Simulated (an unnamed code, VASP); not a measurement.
# Two plane-wave programs on W

```
W
1.0
     0.00000    2.63050    2.63050
     2.63050    0.00000    2.63050
     2.63050    2.63050    0.00000
W
2
Direct
  0.50000 0.50000 0.50000
  0.75000 0.75000 0.75000
```

Alike in both runs: task relaxation of cell and atoms; functional PBEsol; k mesh 6 × 6 × 6; occupations gaussian, width 0.1 eV; no spin polarisation.

```csv
,VASP,unnamed code
version,VASP 6.6.1,unnamed code
potentials or method,"VASP PAW PBE potentials, release 64 (W_sv), cutoff 600 eV","scalar-relativistic, plane waves, PAW"
valence electrons in the cell,28,28
```

The unnamed code gave:

- gap on the k mesh at the Fermi level, each at its own relaxed structure (eV): none
- relaxed volume (Å³/atom): 23.75
- relaxed cell length with the largest relative difference (Å): 4.065

Q: What did VASP give for the same quantities?

A: gap on the k mesh at the Fermi level, each at its own relaxed structure (eV): none; relaxed volume (Å³/atom): 23.91; relaxed cell length with the largest relative difference (Å): 4.074.

VASP's potentials were made for PBE, not for PBEsol. A gap of «none» marks a metal or a gap that the smearing closes.

Spin-orbit coupling is off throughout. Noted on VASP's run: the volume moved by over 15 %.
